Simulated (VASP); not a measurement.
HoNbSe3: relaxation of cell and atoms with PBE

The system is HoNbSe3.

```xyz
5
Lattice="4.1692 0.0000 0.0000 0.0000 4.1692 0.0000 0.0000 0.0000 9.7425" Properties=species:S:1:pos:R:3 pbc="T T T"
Ho    0.0000    0.0000    0.0000
Nb    2.0846    2.0846    0.0000
Se    2.0846    2.0846    7.3566
Se    2.0846    2.0846    2.3859
Se    2.0846    2.0846    4.8713
```

The cell was generated, and may not be a known phase.

| Property | Result |
| --- | --- |
| Program | VASP 6.6.1 |
| Task | relaxation of cell and atoms |
| Functional | PBE |
| Potentials or basis | VASP PAW PBE potentials, release 64 (Ho_3, Nb_sv, Se), 4f in core |
| Cutoff | 500 eV |
| k mesh | 10 × 10 × 4 |
| Occupations | gaussian, width 0.1 eV |
| Spin | no spin polarisation |
| Dipole correction | no |
| Further INCAR settings | ALGO = Normal; EDIFF = 1e-07; IBRION = 2; EDIFFG = -0.01; NSW = 100; ISIF = 3 |

```json
{"Relaxed volume": "34.18 Å³/atom", "Relaxed cell": "a = 4.190 Å, b = 4.190 Å, c = 9.734 Å, α = 90.00°, β = 90.00°, γ = 90.00°", "Space group after relaxing (to 0.1 Å)": "P4/mmm (No. 123)", "Energy gained by relaxing": "0.4 meV/atom", "Ionic steps": "5", "Pressure after relaxing": "0.0 GPa", "Band gap on the k mesh": "zero (bands 20 and 21 overlap by 1.04 eV)"}
```

The path:
```tsv
step	energy change (eV)	largest force (eV/Å)	pressure (GPa)	volume (Å³)
1	0.0000	0.0301	0.14	169.34
2	-0.0013	0.0460	0.24	170.09
3	-0.0013	0.0328	0.22	169.96
4	-0.0017	0.0186	-0.13	171.45
5	-0.0019	0.0000	0.00	170.90
```

Final structure:
```xyz
5
Lattice="4.1901 0.0000 0.0000 0.0000 4.1901 0.0000 0.0000 0.0000 9.7342" Properties=species:S:1:pos:R:3 pbc="T T T"
Ho    0.0000    0.0000    9.7342
Nb    2.0950    2.0950    9.7342
Se    2.0950    2.0950    7.3512
Se    2.0950    2.0950    2.3830
Se    2.0950    2.0950    4.8671
```

Levels at points of the mesh, in eV from the Fermi level:
```tsv
k point	band 17	band 18	band 19	band 20	band 21	band 22	band 23	band 24
(0.00, 0.00, 0.00)	-1.92	-1.92	-1.30	0.30	0.30	1.58	1.58	1.84
(0.50, 0.00, 0.00)	-1.52	-0.88	0.31	0.50	0.63	1.14	1.48	1.54
(0.50, 0.50, 0.00)	-1.32	-0.94	-0.82	-0.82	0.80	0.80	1.55	1.92
(0.00, 0.00, 0.50)	-1.39	-1.33	-1.30	-0.45	-0.45	1.32	1.89	2.17
(0.50, 0.00, 0.50)	-1.32	-0.88	-0.21	0.06	0.63	1.14	1.77	1.96
(0.50, 0.50, 0.50)	-1.47	-1.32	-0.95	-0.94	1.53	1.53	1.55	1.55
```

Wall time 22 min on 1 thread of Intel(R) Xeon(R) Platinum 8488C (Sapphire Rapids), on a shared host, peak memory 0.43 GiB.

Caveat: spin-orbit coupling is left out, which moves the levels of the heavy elements; the 4f electrons are frozen in the core, so they carry no moment and show no levels; the run has no spin polarisation. Spin polarisation is off, so any magnetic state and its effect on volume and gap are missing.
